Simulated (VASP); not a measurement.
# Rh (Fm-3m) in VASP: further runs

The runs below take Rh through single point, with PBE.

All numbers are computed with VASP 6.6.1; they aren't measurements. Logs are shortened: lines on timing, memory, paths and dates and some standing lists are left out, and cuts for length are marked.

## (1) The cell of the first run

Symmetry: Fm-3m, No. 225, cubic system. Conventional cell: a = 3.883 Å, b = 3.883 Å, c = 3.883 Å, α = 90.00°, β = 90.00°, γ = 90.00°. Rh (site symmetry m-3m) has 12 Rh at 2.75 Å within 3.6 Å.

## (2) Single point, PBE (14.63 Å³/atom)

Input file INCAR:

```
SYSTEM = Rh
PREC = Accurate
ENCUT = 500
EDIFF = 1E-6
ISMEAR = -1
SIGMA = 0.1
LREAL = .False.
LASPH = .True.
NELM = 120
ALGO = Normal
ISIF = 2
LWAVE = .False.
LCHARG = .False.
GGA = PE
NBANDS = 14
GGA_COMPAT = .False.
```

Input file KPOINTS:

```
Automatic mesh
0
Gamma
  23 23 23
  0 0 0
```

Input file POSCAR:

```
Rh
1.0
    0.0000000000      1.9412737470      1.9412737470
    1.9412737470      0.0000000000      1.9412737470
    1.9412737470      1.9412737470      0.0000000000
Rh
1
Direct
    0.0000000000      0.0000000000      0.0000000000
```

Potentials or basis: VASP PAW PBE potentials, release 64 (Rh_pv).

Started as:

```
> cat potpaw_PBE.64/Rh_pv/POTCAR > POTCAR
> mpirun -np 1 vasp_std > vasp.out
```

OUTCAR:

```text
SYSTEM = Rh
   PREC = Accurate
   ENCUT = 500
   EDIFF = 1E-6
   ISMEAR = -1
   LREAL = .False.
   LASPH = .True.
   NELM = 120
   ISIF = 2
   GGA = PE

 ion  position               nearest neighbor table
   1  0.000  0.000  0.000-

  LATTYP: Found a face centered cubic cell.
 ALAT       =     3.8825474940

  Lattice vectors:

 A1 = (   0.0000000000,   1.9412737470,   1.9412737470)
 A2 = (   1.9412737470,   0.0000000000,   1.9412737470)
 A3 = (   1.9412737470,   1.9412737470,   0.0000000000)

Analysis of symmetry for initial positions (statically):
=====================================================================
 Subroutine PRICEL returns:
 Original cell was already a primitive cell.

 Routine SETGRP: Setting up the symmetry group for a
 face centered cubic supercell.

 Subroutine GETGRP returns: Found 48 space group operations
 (whereof 48 operations were pure point group operations)
 out of a pool of 48 trial point group operations.

The static configuration has the point symmetry O_h .

Analysis of symmetry for dynamics (positions and initial velocities):
=====================================================================
 Subroutine PRICEL returns:
 Original cell was already a primitive cell.

 Routine SETGRP: Setting up the symmetry group for a
 face centered cubic supercell.

 Subroutine GETGRP returns: Found 48 space group operations
 (whereof 48 operations were pure point group operations)
 out of a pool of 48 trial point group operations.

The dynamic configuration has the point symmetry O_h .

 Subroutine INISYM returns: Found 48 space group operations
 (whereof 48 operations are pure point group operations),
 and found     1 'primitive' translations

----------------------------------------------------------------------------------------

                                     Primitive cell

  volume of cell :      14.6316

  direct lattice vectors                    reciprocal lattice vectors
     0.000000000  1.941273747  1.941273747    -0.257562851  0.257562851  0.257562851
     1.941273747  0.000000000  1.941273747     0.257562851 -0.257562851  0.257562851
     1.941273747  1.941273747  0.000000000     0.257562851  0.257562851 -0.257562851

  length of vectors
     2.745375661  2.745375661  2.745375661     0.446111943  0.446111943  0.446111943

  position of ions in fractional coordinates (direct lattice)
     0.000000000  0.000000000  0.000000000

  ion indices of the primitive-cell ions
   primitive index   ion index
                 1           1

----------------------------------------------------------------------------------------

 KPOINTS: Automatic mesh

Automatic generation of k-mesh.
 Grid dimensions read from file:
 generate k-points for:   23   23   23

 Generating k-lattice:

  Cartesian coordinates                     Fractional coordinates (reciprocal lattice)
    -0.011198385  0.011198385  0.011198385     0.043478261  0.000000000  0.000000000
     0.011198385 -0.011198385  0.011198385     0.000000000  0.043478261  0.000000000
     0.011198385  0.011198385 -0.011198385     0.000000000  0.000000000  0.043478261

  Length of vectors
     0.019396171  0.019396171  0.019396171

  Shift w.r.t. Gamma in fractional coordinates (k-lattice)
     0.000000000  0.000000000  0.000000000

 Subroutine IBZKPT returns following result:
 ===========================================

 Found    364 irreducible k-points:

 Following reciprocal coordinates:
            Coordinates               Weight
  0.000000  0.000000  0.000000      1.000000
  0.043478  0.000000  0.000000      8.000000
  0.086957  0.000000  0.000000      8.000000
  0.130435  0.000000  0.000000      8.000000
  0.173913  0.000000  0.000000      8.000000
  0.217391  0.000000  0.000000      8.000000
[... 16 lines left out ...]
  0.478261  0.043478  0.000000     24.000000
 -0.478261  0.043478  0.000000     24.000000
 [... further k-points ...]
   k-points           NKPTS =    364   k-points in BZ     NKDIM =    364   number of bands    NBANDS=     14
   number of dos      NEDOS =    301   number of ions     NIONS =      1
   total plane-waves  NPLWV =   8000
   dimension x,y,z NGX =    20 NGY =   20 NGZ =   20
   dimension x,y,z NGXF=    40 NGYF=   40 NGZF=   40
   ions per type =               1
   NGX,Y,Z   is equivalent  to a cutoff of  12.11, 12.11, 12.11 a.u.
   NGXF,Y,Z  is equivalent  to a cutoff of  24.22, 24.22, 24.22 a.u.
 SYSTEM =  Rh
   PREC   = accura    normal or accurate (medium, high low for compatibility)
   ISTART =      0    job   : 0-new  1-cont  2-samecut
   ICHARG =      2    charge: 1-file 2-atom 10-const
   ISPIN  =      1    spin polarized calculation?
   LNONCOLLINEAR =      F non collinear calculations
   LSORBIT =      F    spin-orbit coupling
   LASPH  =      T    aspherical Exc in radial PAW
   ENCUT  =  500.0 eV  36.75 Ry    6.06 a.u.   5.01  5.01  5.01*2*pi/ulx,y,z
   NELM   =    120;   NELMIN=  2; NELMDL= -5     # of ELM steps
   EDIFF  = 0.1E-05   stopping-criterion for ELM
   LREAL  =      F    real-space projection
   EDIFFG = 0.1E-04   stopping-criterion for IOM
   NSW    =      0    number of steps for IOM
   IBRION =     -1    ionic relax: 0-MD 1-quasi-New 2-CG
   NFREE  =      0    steps in history (QN), initial steepest desc. (CG)
   ISIF   =      2    stress and relaxation
   ISYM   =      2    0-nonsym 1-usesym 2-fastsym
   POTIM  = 0.5000    time-step for ionic-motion
   TEBEG  =    0.0;   TEEND  =   0.0 temperature during run
   PSTRESS=    0.0 pullay stress
   NELECT =      15.0000    total number of electrons
   NUPDOWN=      -1.0000    fix difference up-down
   EMIN   =  10.00;   EMAX   =-10.00  energy-range for DOS
   EFERMI =   0.00;   METHOD = LEGACY
   ISMEAR =    -1;   SIGMA  =   0.10  broadening in eV -4-tet -1-fermi 0-gaus
   EFERMI_NEDOS =   21; number of points for ismear=-14 and -15
   IALGO  =     38    algorithm
   IMIX   =      4    mixing-type and parameters
     AMIX     =   0.40;   BMIX     =  1.00
     AMIX_MAG =   1.60;   BMIX_MAG =  1.00
  volume/ion in A,a.u.               =      14.63        98.74
  Fermi-wavevector in a.u.,A,eV,Ry     =   1.650727  3.119421 37.074490  2.724898
  Thomas-Fermi vector in A             =   2.739627
   LORBIT       =      0    0 simple, 1 ext, 2 COOP (PROOUT), +10 PAW based schemes
   GGA     = PE    functional components
   LHFCALC =     F    Hartree Fock is set to
   AEXX    =    0.0000 exact exchange contribution
   IVDW    =     0    specifies the selected vdW correction
   LEPSILON=     F    determine dielectric tensor
   LRPA    =     F    only Hartree local field effects (RPA)
 non-spin polarized calculation
  energy-cutoff  :      500.00
  volume of cell :       14.63
 maximum number of plane-waves:       381
   NGX =  9   NGY =  9   NGZ =  9

 number of electron      14.9999992 magnetization

 Free energy of the ion-electron system (eV)
  ---------------------------------------------------
  ext. energy  EPLUGINS =         0.00000000
  ---------------------------------------------------
  free energy    TOTEN  =        -7.26483350 eV

  energy without entropy =       -7.21492001  energy(sigma->0) =       -7.23987675

 E-fermi :  10.7885     XC(G=0): -13.6331

 val. band max:       10.7847703721   @ k =   0.3043   0.3043   0.0000
 cond. band min:      10.7889606598   @ k =  -0.4783   0.2609   0.1304
 fundamental gap:      0.0041902877
 Fermi energy:        10.7885285743

 k-point     1 :       0.0000    0.0000    0.0000
  band No.  band energies     occupation
      1     -35.4709      2.00000
      2     -35.4709      2.00000
      3     -35.4709      2.00000
      4       3.2915      2.00000
      5       8.0064      2.00000
      6       8.0064      2.00000
      7       8.0064      2.00000
      8       9.8950      1.99974
      9       9.8950      1.99974
     10      26.8175      0.00000
     11      31.5216      0.00000
     12      31.9281      0.00000
     13      31.9281      0.00000
     14      31.9281      0.00000

 k-point     2 :       0.0435    0.0000    0.0000
  band No.  band energies     occupation
      1     -35.4821      2.00000
      2     -35.4724      2.00000
      3     -35.4724      2.00000
      4       3.3637      2.00000
      5       7.9755      2.00000
      6       8.0341      2.00000
      7       8.0341      2.00000
      8       9.8798      1.99977
      9       9.8798      1.99977
     10      26.9163      0.00000
     11      31.4701      0.00000
     12      31.5307      0.00000
     13      32.0279      0.00000
     14      32.0279      0.00000

 k-point     3 :       0.0870    0.0000    0.0000
  band No.  band energies     occupation
      1     -35.5149      2.00000
      2     -35.4769      2.00000
      3     -35.4769      2.00000
      4       3.5754      2.00000
      5       7.8917      2.00000
      6       8.1110      2.00000
      7       8.1110      2.00000
      8       9.8419      1.99985
      9       9.8419      1.99985
     10      27.1901      0.00000
     11      30.4523      0.00000
     12      31.5223      0.00000
     13      32.3204      0.00000
     14      32.3204      0.00000

 k-point     4 :       0.1304    0.0000    0.0000
  band No.  band energies     occupation
      1     -35.5667      2.00000
      2     -35.4840      2.00000
      3     -35.4840      2.00000
      4       3.9091      2.00000
      5       7.7828      2.00000
      6       8.2162      2.00000
      7       8.2162      2.00000
      8       9.8056      1.99989
      9       9.8056      1.99989
     10      27.5575      0.00000
     11      29.2384      0.00000
     12      31.5214      0.00000
     13      32.7851      0.00000
     14      32.7851      0.00000

 k-point     5 :       0.1739    0.0000    0.0000
  band No.  band energies     occupation
      1     -35.6333      2.00000
      2     -35.4933      2.00000
      3     -35.4933      2.00000
      4       4.3281      2.00000
      5       7.6985      2.00000
      6       8.3121      2.00000
      7       8.3121      2.00000
      8       9.8124      1.99988
      9       9.8124      1.99988
     10      27.6155      0.00000
     11      28.2524      0.00000
[... 276 lines left out ...]
 k-point    22 :       0.4348    0.0435    0.0000
  band No.  band energies     occupation
      1     -36.0214      2.00000
      2     -35.5539      2.00000
      3     -35.5524      2.00000
      4       5.2830      2.00000
      5       7.9486      2.00000
      6       8.0579      2.00000
      7      10.1645      1.99611
      8      11.2081      0.02967
      9      11.6168      0.00051
     10      19.9824      0.00000
     11      26.6368      0.00000
     12      31.5202      0.00000
     13      31.5799      0.00000
     14      32.0597      0.00000

 k-point    23 :       0.4783    0.0435    0.0000
  band No.  band energies     occupation
      1     -36.0487      2.00000
      2     -35.5583      2.00000
      3     -35.5560      2.00000
      4       5.2458      2.00000
      5       7.9033      2.00000
      6       8.0043      2.00000
      7      10.5573      1.81982
      8      11.3046      0.01141
      9      12.1101      0.00000
     10      19.0806      0.00000
     11      26.4329      0.00000
     12      31.3758      0.00000
     13      31.4870      0.00000
     14      31.5332      0.00000

 k-point    24 :      -0.4783    0.0435    0.0000
  band No.  band energies     occupation
      1     -36.0556      2.00000
      2     -35.5614      2.00000
      3     -35.5551      2.00000
      4       5.2359      2.00000
      5       7.8966      2.00000
      6       7.9853      2.00000
      7      10.6815      1.48928
      8      11.2853      0.01383
      9      12.2862      0.00000
     10      18.8233      0.00000
     11      26.3806      0.00000
     12      31.2221      0.00000
     13      31.4616      0.00000
     14      31.5223      0.00000

 [... further k-points ...]
[... 5 lines left out ...]
  --------------------------------------------------------------------------------------
  -------------------------------------------------------------------------------------
  Total       -0.8164882     -0.8164882     -0.8164882      0.0000000      0.0000000      0.0000000
  in kB      -89.4067194    -89.4067194    -89.4067194      0.0000000      0.0000000      0.0000000
  external PRESSURE =     -89.4067194 kB  Pullay stress =       0.0000000 kB

 VOLUME and BASIS-vectors are now :
 -----------------------------------------------------------------------------
  energy-cutoff  :      500.00
  volume of cell :       14.63
      direct lattice vectors                 reciprocal lattice vectors
     0.000000000  1.941273747  1.941273747    -0.257562851  0.257562851  0.257562851
     1.941273747  0.000000000  1.941273747     0.257562851 -0.257562851  0.257562851
     1.941273747  1.941273747  0.000000000     0.257562851  0.257562851 -0.257562851

 POSITION                                       TOTAL-FORCE (eV/Angst)
 -----------------------------------------------------------------------------------
      0.00000      0.00000      0.00000         0.000000     -0.000000      0.000000
 -----------------------------------------------------------------------------------
    total drift:                                0.000000     -0.000000     -0.000000

  FREE ENERGIE OF THE ION-ELECTRON SYSTEM (eV)
  ---------------------------------------------------
  free  energy   TOTEN  =        -7.2648334955 eV

  energy  without entropy=       -7.2149200106  energy(sigma->0) =       -7.23987675
```

Wall time 46 s (1 thread of Intel Xeon 8481C, shared host); peak memory 0.17 GiB.

Results:

```
Free energy            : -7.2648 eV
Pressure               : -8.9 GPa
Band gap on the k mesh : zero (an odd number of electrons rules out a gap without spin polarisation)
```

Levels at points of the mesh, in eV from the Fermi level:
| k point | band 4 | band 5 | band 6 | band 7 | band 8 | band 9 | band 10 | band 11 |
| --- | --- | --- | --- | --- | --- | --- | --- | --- |
| (0.00, 0.00, 0.00) | -7.50 | -2.78 | -2.78 | -2.78 | -0.89 | -0.89 | 16.03 | 20.73 |

Caveat: the cell stands under tension.

[end of part 1 of 2]
